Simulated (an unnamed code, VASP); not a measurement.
**Two plane-wave programs on HfSnTeS3**

The input INCAR:

```
ALGO = Normal
EDIFF = 1E-6
EDIFFG = -0.01
ENCUT = 600
GGA = PE
IBRION = 2
ISIF = 3
ISMEAR = 0
LASPH = True
LCHARG = False
LREAL = False
LWAVE = False
NELM = 60
NSW = 100
PREC = Accurate
SIGMA = 0.1
```

KPOINTS

```
k-points
0
Gamma
  6 6 8
```

POSCAR

```
HfSnTeS3
1.0
    7.0983772757      0.0000000000      0.0000000000
   -3.5491886378      6.1473750464      0.0000000000
    0.0000000000      0.0000000000      5.0521844483
Hf Sn Te S
1 1 1 3
Direct
    0.3333333333      0.6666666667      0.5000000000
    0.0000000000      0.0000000000      0.0000000000
    0.0000000000      0.0000000000      0.5000000000
    0.2037263104      0.7962736896      0.0000000000
    0.2037263104      0.4074526208      0.0000000000
    0.5925473792      0.7962736896      0.0000000000
```

Input for the unnamed code:

```yaml
crystal:
  lattice:
    - [7.0983772757, 0.0, 0.0]
    - [-3.5491886378, 6.1473750464, 0.0]
    - [0.0, 0.0, 5.0521844483]
  atoms:
    - { symbol: Hf, position: [0.3333333333, 0.6666666667, 0.5] }
    - { symbol: Sn, position: [0.0, 0.0, 0.0] }
    - { symbol: Te, position: [0.0, 0.0, 0.5] }
    - { symbol: S, position: [0.2037263104, 0.7962736896, 0.0] }
    - { symbol: S, position: [0.2037263104, 0.4074526208, 0.0] }
    - { symbol: S, position: [0.5925473792, 0.7962736896, 0.0] }
basis:
  ecutwfc: 420
kpoints:
  mp_grid: { grid: [6, 6, 8] }
hamiltonian:
  xc: pbe
scf:
  occupations: { method: gaussian, width: 0.1 }
output:
  forces: true
  stress: true
  eigenvalues: true
  write_density: true
  write_potential: true
  elf: true
  volumetric_format: npy
relax:
  adjacent_minimum: "off"
  f_tol: 0.01
  max_steps: 80
  cell: { stress_tol: 0.05 }
```

Alike in both runs: task relaxation of cell and atoms; functional PBE; k mesh 6 × 6 × 8; occupations gaussian, width 0.1 eV; no spin polarisation.

|  | VASP | unnamed code |
| --- | --- | --- |
| version | VASP 6.6.1 | unnamed code |
| potentials or method | VASP PAW PBE potentials, release 64 (Hf_pv, Sn_d, Te, S) | scalar-relativistic, plane waves, PAW |
| plane-wave cutoff (eV) | 600 | 420 |
| valence electrons in the cell | 48 | 74 |

The unnamed code gave:

| Property | Result |
| --- | --- |
| gap on the k mesh at the Fermi level, each at its own relaxed structure (eV) | none |
| relaxed volume (Å³/atom) | 36.56 |
| relaxed length of the cell vector where the two differ most in proportion (Å) | 5.058 |

Task: Estimate VASP's values.

Result: gap on the k mesh at the Fermi level, each at its own relaxed structure (eV): none; relaxed volume (Å³/atom): 36.48; relaxed length of the cell vector where the two differ most in proportion (Å): 5.052.

A gap of «none» marks a metal or a gap that the smearing closes. VASP's potentials hold 48 valence electrons a cell and the unnamed code's 74, so a difference there can come from the potentials and not from the codes. The unnamed code's warnings: xc potential rough in thin density.

Neither program's run includes spin-orbit coupling.

How long it took:

|  | unnamed code | VASP |
| --- | --- | --- |
| wall time | 175 s | not given |
| run on | 1 thread | 1 core |
| processor | Intel Xeon at 2.7 GHz | Intel Xeon 6975P-C (Granite Rapids) |
| launch command | `dft run input.yaml --threads 1 --pin off --max-ram 2560MiB --backend cpu --events-out ev --progress --plain --runs-dir out` | `mpirun -np 1 vasp_std > vasp.out` |

Each time is that of a single run on a host shared with other jobs, which can slow it. The unnamed code's time covers its whole relaxation, of 4 steps. The unnamed code was a development build.
